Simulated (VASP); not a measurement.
# Cl (P6_3/mmc) in VASP: a series of runs

Cl is run at these levels: PBE; tasks: relaxation of shape and atoms at fixed volume.

All numbers are computed with VASP 6.6.1; they aren't measurements. Logs are shortened: lines on timing, memory, paths and dates and some standing lists are left out, and cuts for length are marked.

**1. The cell of the first run**

It takes space group P6_3/mmc (No. 194, hexagonal). The conventional cell has a = 3.175 Å, b = 3.175 Å, c = 3.414 Å, α = 90.00°, β = 90.00°, γ = 120.00°. Within 3.5 Å of Cl (site symmetry -6m2) lie 14 Cl at 2.50 to 3.41 Å.

**2. Relaxation of shape and atoms at fixed volume, PBE**

Input file INCAR:

```
SYSTEM = Cl
ALGO = Normal ; EDIFF = 1E-7
EDIFFG = -0.005 ; ENCUT = 500
GGA = PE ; GGA_COMPAT = .FALSE.
IBRION = 2 ; ISIF = 4
ISMEAR = -1 ; LASPH = .TRUE.
LCHARG = .FALSE. ; LREAL = .FALSE.
LWAVE = .FALSE. ; NELM = 120
NELMIN = 4 ; NSW = 50
PREC = Accurate ; SIGMA = 0.08
```

Input file KPOINTS:

```
k-points
0
G
  14 14 8
  0 0 0
```

Input file POSCAR:

```
Cl
1.0
    3.1749336426      0.0000000000      0.0000000000
   -1.5874668212      2.7495731898      0.0000000000
    0.0000000000      0.0000000000      3.4142235293
Cl
2
Direct
    0.3333333333      0.6666666667      0.2500000000
    0.6666666667      0.3333333333      0.7500000000
```

Potentials or basis: VASP PAW PBE potentials, release 64 (Cl).

Run with:

```console
> cat potpaw_PBE.64/Cl/POTCAR > POTCAR
> mpirun -np 1 vasp_std > vasp.out
```

OUTCAR:

```text
SYSTEM = Cl
   EDIFF = 1E-7
   EDIFFG = -0.005
   ENCUT = 500
   GGA = PE
   IBRION = 2
   ISIF = 4
   ISMEAR = -1
   LASPH = .TRUE.
   LREAL = .FALSE.
   NELM = 120
   NELMIN = 4
   NSW = 50
   PREC = Accurate

 ion  position               nearest neighbor table
   1  0.333  0.667  0.250-   2 2.50   2 2.50   2 2.50   2 2.50   2 2.50   2 2.50
   2  0.667  0.333  0.750-   1 2.50   1 2.50   1 2.50   1 2.50   1 2.50   1 2.50

  LATTYP: Found a hexagonal cell.
 ALAT       =     3.1749336426
 C/A-ratio  =     1.0753684686

  Lattice vectors:

 A1 = (   3.1749336426,   0.0000000000,   0.0000000000)
 A2 = (  -1.5874668212,   2.7495731898,   0.0000000000)
 A3 = (   0.0000000000,   0.0000000000,   3.4142235293)

Analysis of symmetry for initial positions (statically):
=====================================================================
 Subroutine PRICEL returns:
 Original cell was already a primitive cell.

 Routine SETGRP: Setting up the symmetry group for a
 hexagonal supercell.

 Subroutine GETGRP returns: Found 24 space group operations
 (whereof 12 operations were pure point group operations)
 out of a pool of 24 trial point group operations.

The static configuration has the point symmetry D_3d.
 The point group associated with its full space group is D_6h.

Analysis of symmetry for dynamics (positions and initial velocities):
=====================================================================
 Subroutine PRICEL returns:
 Original cell was already a primitive cell.

 Routine SETGRP: Setting up the symmetry group for a
 hexagonal supercell.

 Subroutine GETGRP returns: Found 24 space group operations
 (whereof 12 operations were pure point group operations)
 out of a pool of 24 trial point group operations.

The dynamic configuration has the point symmetry D_3d.
 The point group associated with its full space group is D_6h.

 Subroutine INISYM returns: Found 24 space group operations
 (whereof 12 operations are pure point group operations),
 and found     1 'primitive' translations

----------------------------------------------------------------------------------------

                                     Primitive cell

  volume of cell :      29.8052

  direct lattice vectors                    reciprocal lattice vectors
     3.174933643  0.000000000  0.000000000     0.314967213  0.181846405  0.000000000
    -1.587466821  2.749573190  0.000000000     0.000000000  0.363692810  0.000000000
     0.000000000  0.000000000  3.414223529     0.000000000  0.000000000  0.292892364

  length of vectors
     3.174933643  3.174933643  3.414223529     0.363692810  0.363692810  0.292892364

  position of ions in fractional coordinates (direct lattice)
     0.333333333  0.666666667  0.250000000
     0.666666667  0.333333333  0.750000000

  ion indices of the primitive-cell ions
   primitive index   ion index
                 1           1
                 2           2

----------------------------------------------------------------------------------------

 KPOINTS: k-points

Automatic generation of k-mesh.
 Grid dimensions read from file:
 generate k-points for:   14   14    8

 Generating k-lattice:

  Cartesian coordinates                     Fractional coordinates (reciprocal lattice)
     0.022497658  0.012989029  0.000000000     0.071428571  0.000000000  0.000000000
     0.000000000  0.025978058  0.000000000     0.000000000  0.071428571  0.000000000
     0.000000000  0.000000000  0.036611545     0.000000000  0.000000000  0.125000000

  Length of vectors
     0.025978058  0.025978058  0.036611545

  Shift w.r.t. Gamma in fractional coordinates (k-lattice)
     0.000000000  0.000000000  0.000000000

 Subroutine IBZKPT returns following result:
 ===========================================

 Found    120 irreducible k-points:

 Following reciprocal coordinates:
            Coordinates               Weight
  0.000000  0.000000  0.000000      1.000000
  0.071429  0.000000  0.000000      6.000000
  0.142857  0.000000  0.000000      6.000000
  0.214286  0.000000  0.000000      6.000000
  0.285714  0.000000  0.000000      6.000000
  0.357143 -0.000000  0.000000      6.000000
[... 16 lines left out ...]
  0.285714  0.285714  0.000000      6.000000
  0.357143  0.285714  0.000000      6.000000
 [... further k-points ...]
   k-points           NKPTS =    120   k-points in BZ     NKDIM =    120   number of bands    NBANDS=     11
   number of dos      NEDOS =    301   number of ions     NIONS =      2
   total plane-waves  NPLWV =  16128
   dimension x,y,z NGX =    24 NGY =   24 NGZ =   28
   dimension x,y,z NGXF=    48 NGYF=   48 NGZF=   56
   ions per type =               2
   NGX,Y,Z   is equivalent  to a cutoff of  12.57, 12.57, 13.63 a.u.
   NGXF,Y,Z  is equivalent  to a cutoff of  25.13, 25.13, 27.27 a.u.
 SYSTEM =  Cl
   PREC   = accura    normal or accurate (medium, high low for compatibility)
   ISTART =      0    job   : 0-new  1-cont  2-samecut
   ICHARG =      2    charge: 1-file 2-atom 10-const
   ISPIN  =      1    spin polarized calculation?
   LNONCOLLINEAR =      F non collinear calculations
   LSORBIT =      F    spin-orbit coupling
   LASPH  =      T    aspherical Exc in radial PAW
   ENCUT  =  500.0 eV  36.75 Ry    6.06 a.u.   5.79  5.79  6.22*2*pi/ulx,y,z
   NELM   =    120;   NELMIN=  4; NELMDL= -5     # of ELM steps
   EDIFF  = 0.1E-06   stopping-criterion for ELM
   LREAL  =      F    real-space projection
   EDIFFG = -.5E-02   stopping-criterion for IOM
   NSW    =     50    number of steps for IOM
   IBRION =      2    ionic relax: 0-MD 1-quasi-New 2-CG
   NFREE  =      1    steps in history (QN), initial steepest desc. (CG)
   ISIF   =      4    stress and relaxation
   ISYM   =      2    0-nonsym 1-usesym 2-fastsym
   POTIM  = 0.5000    time-step for ionic-motion
   TEBEG  =    0.0;   TEEND  =   0.0 temperature during run
   PSTRESS=    0.0 pullay stress
   NELECT =      14.0000    total number of electrons
   NUPDOWN=      -1.0000    fix difference up-down
   EMIN   =  10.00;   EMAX   =-10.00  energy-range for DOS
   EFERMI =   0.00;   METHOD = LEGACY
   ISMEAR =    -1;   SIGMA  =   0.08  broadening in eV -4-tet -1-fermi 0-gaus
   EFERMI_NEDOS =   21; number of points for ismear=-14 and -15
   IALGO  =     38    algorithm
   IMIX   =      4    mixing-type and parameters
     AMIX     =   0.40;   BMIX     =  1.00
     AMIX_MAG =   1.60;   BMIX_MAG =  1.00
  volume/ion in A,a.u.               =      14.90       100.57
  Fermi-wavevector in a.u.,A,eV,Ry     =   1.272585  2.404837 22.034270  1.619473
  Thomas-Fermi vector in A             =   2.405456
   LORBIT       =      0    0 simple, 1 ext, 2 COOP (PROOUT), +10 PAW based schemes
   GGA     = PE    functional components
   LHFCALC =     F    Hartree Fock is set to
   AEXX    =    0.0000 exact exchange contribution
   IVDW    =     0    specifies the selected vdW correction
   LEPSILON=     F    determine dielectric tensor
   LRPA    =     F    only Hartree local field effects (RPA)
 conjugate gradient relaxation of ions
 non-spin polarized calculation
  energy-cutoff  :      500.00
  volume of cell :       29.81
 maximum number of plane-waves:       770
 NGX is ok and might be reduce to    24

--------------------------------------- Ionic step        1  -------------------------------------------

 number of electron      13.9999997 magnetization

 Free energy of the ion-electron system (eV)
  ---------------------------------------------------
  ext. energy  EPLUGINS =         0.00000000
  ---------------------------------------------------
  free energy    TOTEN  =        -0.91417436 eV

  energy without entropy =       -0.88006604  energy(sigma->0) =       -0.89712020

------------------------ aborting loop because EDIFF is reached ----------------------------------------

  FORCE on cell =-STRESS in cart. coord.  units (eV):
  Direction    XX          YY          ZZ          XY          YZ          ZX
  --------------------------------------------------------------------------------------
  -------------------------------------------------------------------------------------
  Total        5.9299155      5.9299155     10.0113208      0.0000000      0.0000000      0.0000000
  in kB      318.7624802    318.7624802    538.1583361      0.0000000      0.0000000      0.0000000
  external PRESSURE =     391.8944322 kB  Pullay stress =       0.0000000 kB
[... 201 lines left out ...]
  energy  without entropy=       -1.1591757263  energy(sigma->0) =       -1.17736138

--------------------------------------- Ionic step        7  -------------------------------------------

 number of electron      13.9999999 magnetization

 Free energy of the ion-electron system (eV)
  ---------------------------------------------------
  ext. energy  EPLUGINS =         0.00000000
  ---------------------------------------------------
  free energy    TOTEN  =        -1.19555453 eV

  energy without entropy =       -1.15924867  energy(sigma->0) =       -1.17740160

 E-fermi :   7.0085     XC(G=0): -11.3073

 val. band max:        7.0071519431   @ k =   0.0714   0.0000   0.2500
 cond. band min:       7.0635252990   @ k =   0.4286   0.0000   0.2500
 fundamental gap:      0.0563733560
 Fermi energy:         7.0085073980

 k-point     1 :       0.0000    0.0000    0.0000
  band No.  band energies     occupation
      1     -11.9285      2.00000
      2      -6.5064      2.00000
      3      -0.5715      2.00000
      4       5.1310      2.00000
      5       5.1310      2.00000
      6       7.3169      0.04147
      7       7.3169      0.04147
      8       9.1812      0.00000
      9      13.8677      0.00000
     10      18.1996      0.00000
     11      19.2212      0.00000
[... 309 lines left out ...]
 k-point    24 :       0.3571    0.2857    0.0000
  band No.  band energies     occupation
      1      -8.4313      2.00000
      2      -7.9385      2.00000
      3       0.2045      2.00000
      4       3.0702      2.00000
      5       3.2784      2.00000
      6       3.4954      2.00000
      7       3.9669      2.00000
      8       5.6361      2.00000
      9      14.0993      0.00000
     10      17.6114      0.00000
     11      19.5739      0.00000

 [... further k-points ...]

------------------------ aborting loop because EDIFF is reached ----------------------------------------

  FORCE on cell =-STRESS in cart. coord.  units (eV):
  Direction    XX          YY          ZZ          XY          YZ          ZX
  --------------------------------------------------------------------------------------
  -------------------------------------------------------------------------------------
  Total        5.7198931      5.7198931      5.7206107      0.0000000      0.0000000      0.0000000
  in kB      307.4727306    307.4727305    307.5113071      0.0000000      0.0000000      0.0000000
  external PRESSURE =     307.4855894 kB  Pullay stress =       0.0000000 kB
[... 17 lines left out ...]
  FREE ENERGIE OF THE ION-ELECTRON SYSTEM (eV)
  ---------------------------------------------------
  free  energy   TOTEN  =        -1.1955545300 eV

  energy  without entropy=       -1.1592486655  energy(sigma->0) =       -1.17740160

 reached required accuracy - stopping structural energy minimisation
```

Run time: 87 s. Hardware: 1 thread of Intel Xeon (Emerald Rapids), shared host; peak memory 0.16 GiB.

Results:

* Free energy: -1.1956 eV
* Energy gained by relaxing: 140.7 meV/atom
* Ionic steps: 7
* Pressure after relaxing: 30.7 GPa
* Band gap on the k mesh: zero (bands 7 and 8 overlap by 2.75 eV)

The path:
```tsv
step	energy change (eV)	largest force (eV/Å)	pressure (GPa)	volume (Å³)
1	0.0000	0.0000	39.19	29.81
2	-0.2118	0.0000	34.48	29.81
3	-0.2805	0.0000	31.12	29.81
4	-0.2814	0.0000	30.78	29.81
5	-0.2813	0.0000	30.66	29.81
6	-0.2814	0.0000	30.72	29.81
7	-0.2814	0.0000	30.75	29.81
```

Final structure:
```xyz
2
Lattice="2.9797 0.0000 0.0000 -1.4898 2.5805 0.0000 0.0000 0.0000 3.8764" Properties=species:S:1:pos:R:3 pbc="T T T"
Cl    0.0000    1.7203    0.9691
Cl    1.4898    0.8602    2.9073
```

**3. Relaxation of shape and atoms at fixed volume, PBE**

This run uses another cell than the first one, of 21.78 Å³/atom.

Input file INCAR:

```
  PREC = Accurate
  ENCUT = 500
  EDIFF = 1E-7
  ISMEAR = -1
  SIGMA = 0.08
  LREAL = F
  LASPH = T
  NELM = 120
  ALGO = Normal
  ISIF = 4
  LWAVE = F
  LCHARG = F
  GGA = PE
  IBRION = 2
  NSW = 50
  EDIFFG = -0.005
  GGA_COMPAT = F
  NELMIN = 4
```

Input file KPOINTS:

```
regular mesh
0
Gamma
  14 14 8
```

Input file POSCAR:

```
Cl
1.0
    3.6030592372      0.0000000000      0.0000000000
   -1.8015296186      3.1203408308      0.0000000000
    0.0000000000      0.0000000000      3.8746162944
Cl
2
Direct
    0.3333333333      0.6666666667      0.2500000000
    0.6666666667      0.3333333333      0.7500000000
```

Potentials or basis: VASP PAW PBE potentials, release 64 (Cl).

Run with:

```console
> cat potpaw_PBE.64/Cl/POTCAR > POTCAR
> mpirun -np 1 vasp_std > vasp.out
```

OUTCAR:

```text
PREC = Accurate
   ENCUT = 500
   EDIFF = 1E-7
   ISMEAR = -1
   LREAL = F
   LASPH = T
   NELM = 120
   ISIF = 4
   GGA = PE
   IBRION = 2
   NSW = 50
   EDIFFG = -0.005
   NELMIN = 4

 ion  position               nearest neighbor table
   1  0.333  0.667  0.250-
   2  0.667  0.333  0.750-

  LATTYP: Found a hexagonal cell.
 ALAT       =     3.6030592372
 C/A-ratio  =     1.0753684687

  Lattice vectors:

 A1 = (   3.6030592372,   0.0000000000,   0.0000000000)
 A2 = (  -1.8015296186,   3.1203408308,   0.0000000000)
 A3 = (   0.0000000000,   0.0000000000,   3.8746162944)

Analysis of symmetry for initial positions (statically):
=====================================================================
 Subroutine PRICEL returns:
 Original cell was already a primitive cell.

[... 300 lines left out ...]
      2     -10.8298      2.00000
      3      -2.2906      2.00000
      4      -0.1608      2.00000
      5      -0.1608      2.00000
      6       1.7340      1.82195
      7       1.7340      1.82195
      8       2.8387      0.00002
      9       9.4057      0.00000
     10      10.5616      0.00000
     11      14.0064      0.00000
[... 309 lines left out ...]
 k-point    24 :       0.3571    0.2857    0.0000
  band No.  band energies     occupation
      1     -12.3492      2.00000
      2     -12.0926      2.00000
      3      -2.3802      2.00000
      4      -0.3350      2.00000
      5      -0.2217      2.00000
      6      -0.0063      2.00000
      7       0.1675      2.00000
      8       1.8169      1.56787
      9      11.4606      0.00000
     10      11.5884      0.00000
     11      12.8588      0.00000

 [... further k-points ...]

------------------------ aborting loop because EDIFF is reached ----------------------------------------

  FORCE on cell =-STRESS in cart. coord.  units (eV):
  Direction    XX          YY          ZZ          XY          YZ          ZX
  --------------------------------------------------------------------------------------
  -------------------------------------------------------------------------------------
  Total        0.3738128      0.3738128      0.3729475      0.0000000      0.0000000      0.0000000
  in kB       13.7487323     13.7487323     13.7169041      0.0000000      0.0000000      0.0000000
  external PRESSURE =      13.7381229 kB  Pullay stress =       0.0000000 kB
[... 17 lines left out ...]
  FREE ENERGIE OF THE ION-ELECTRON SYSTEM (eV)
  ---------------------------------------------------
  free  energy   TOTEN  =        -2.2125443557 eV

  energy  without entropy=       -2.1528123747  energy(sigma->0) =       -2.18267837

 reached required accuracy - stopping structural energy minimisation
```

CONTCAR:

```text
Cl
   1.00000000000000
     3.5725984070614039    0.0000000000000000    0.0000000000000000
    -1.7862992035307019    3.0939609780823027   -0.0000000000000000
     0.0000000000000000   -0.0000000000000000    3.9409697804961770
  Cl
     2
Direct
     0.3333333332999970    0.6666666667000030    0.2500000000000000
     0.6666666667000030    0.3333333332999970    0.7500000000000000

  0.00000000E+00  0.00000000E+00  0.00000000E+00
  0.00000000E+00  0.00000000E+00  0.00000000E+00
```

Wall time 1.9 min (1 thread of Intel Xeon 8481C, shared host); peak memory 0.18 GiB.

Results:

| Property | Result |
| --- | --- |
| Free energy | -2.2125 eV |
| Energy gained by relaxing | 1.2 meV/atom |
| Ionic steps | 4 |
| Pressure after relaxing | 1.4 GPa |
| Band gap on the k mesh | zero (bands 7 and 8 overlap by 1.93 eV) |

The path:
```
step  energy change (eV)  largest force (eV/Å)  pressure (GPa)  volume (Å³)
   1              0.0000                0.0000            1.75        43.56
   2             -0.0011                0.0000            1.65        43.56
   3             -0.0024                0.0000            1.40        43.56
   4             -0.0025                0.0000            1.37        43.56
```

Final structure:
```cif
data_structure
_symmetry_space_group_name_H-M 'P 1'
_symmetry_Int_Tables_number 1
_cell_length_a 3.5726
_cell_length_b 3.5726
_cell_length_c 3.9410
_cell_angle_alpha 90.000
_cell_angle_beta 90.000
_cell_angle_gamma 120.000
_cell_volume 43.56
loop_
_atom_site_label
_atom_site_type_symbol
_atom_site_fract_x
_atom_site_fract_y
_atom_site_fract_z
_atom_site_occupancy
Cl1 Cl 0.33333 0.66667 0.25000 1
Cl2 Cl 0.66667 0.33333 0.75000 1
```

**4. Relaxation of shape and atoms at fixed volume, PBE**

This run uses another cell than the first one, of 19.49 Å³/atom.

Input file INCAR:

```
PREC = Accurate
ENCUT = 500
EDIFF = 1E-7
ISMEAR = -1
SIGMA = 0.08
LREAL = F
LASPH = T
NELM = 120
ALGO = Normal
ISIF = 4
LWAVE = F
LCHARG = F
GGA = PE
IBRION = 2
NSW = 50
EDIFFG = -0.005
GGA_COMPAT = F
NELMIN = 4
```

KPOINTS is that of step 3.

Input file POSCAR:

```
Cl
1.0
    3.4719210622      0.0000000000      0.0000000000
   -1.7359605311      3.0067718398      0.0000000000
    0.0000000000      0.0000000000      3.7335944360
Cl
2
Direct
    0.3333333333      0.6666666667      0.2500000000
    0.6666666667      0.3333333333      0.7500000000
```

Run with:

```console
> cat potpaw_PBE.64/Cl/POTCAR > POTCAR
> mpirun -np 1 vasp_std > vasp.out
```

Wall time 70 s (1 thread of Intel Xeon 8481C, shared host); peak memory 0.17 GiB.

It converged, with:

* Free energy: -2.1106 eV
* Energy gained by relaxing: 15.0 meV/atom
* Ionic steps: 4
* Pressure after relaxing: 6.0 GPa
* Band gap on the k mesh: zero (bands 7 and 8 overlap by 2.05 eV)

The path:
```csv
step,energy change (eV),largest force (eV/Å),pressure (GPa),volume (Å³)
1,0.0000,0.0000,7.71,38.98
2,-0.0163,0.0000,7.11,38.98
3,-0.0293,0.0000,5.82,38.98
4,-0.0300,0.0000,6.05,38.98
```

Final structure:
```cif
data_structure
_symmetry_space_group_name_H-M 'P 1'
_symmetry_Int_Tables_number 1
_cell_length_a 3.3841
_cell_length_b 3.3841
_cell_length_c 3.9299
_cell_angle_alpha 90.000
_cell_angle_beta 90.000
_cell_angle_gamma 120.000
_cell_volume 38.98
loop_
_atom_site_label
_atom_site_type_symbol
_atom_site_fract_x
_atom_site_fract_y
_atom_site_fract_z
_atom_site_occupancy
Cl1 Cl 0.33333 0.66667 0.25000 1
Cl2 Cl 0.66667 0.33333 0.75000 1
```

Levels at points of the mesh, in eV from the Fermi level:
```csv
k point,band 5,band 6,band 7,band 8,band 9,band 10
"(0.00, 0.00, 0.00)",-2.10,-0.11,-0.11,1.22,7.17,9.23
"(0.50, 0.00, 0.00)",-3.23,-2.01,-1.42,0.32,7.00,11.09
"(0.00, 0.00, 0.50)",-1.11,-1.11,-1.11,-1.11,10.37,10.37
"(0.50, 0.00, 0.50)",-1.80,-1.80,0.08,0.08,9.52,9.52
```

**5. The runs side by side**

```tsv
cell	gap on the mesh (eV)	pressure (GPa)
relaxed from a = 3.175, b = 3.175, c = 3.414 Å, angles 90.0, 90.0, 120.0°, 2 atoms	none	30.7
relaxed from a = 3.603, b = 3.603, c = 3.875 Å, angles 90.0, 90.0, 120.0°, 2 atoms	none	1.4
relaxed from a = 3.472, b = 3.472, c = 3.734 Å, angles 90.0, 90.0, 120.0°, 2 atoms	none	6.0
```

Alike in all rows: task relaxation of shape and atoms at fixed volume; level PBE; potentials or basis VASP PAW PBE potentials, release 64 (Cl); no spin polarisation; k mesh 14 × 14 × 8; cutoff (eV) 500; smearing fermi-dirac 0.08 eV.

Total energies depend on the potentials used, so only differences within one code and one set of settings carry meaning.

The gap in the log of VASP goes by the Fermi energy; the results here count the filled bands.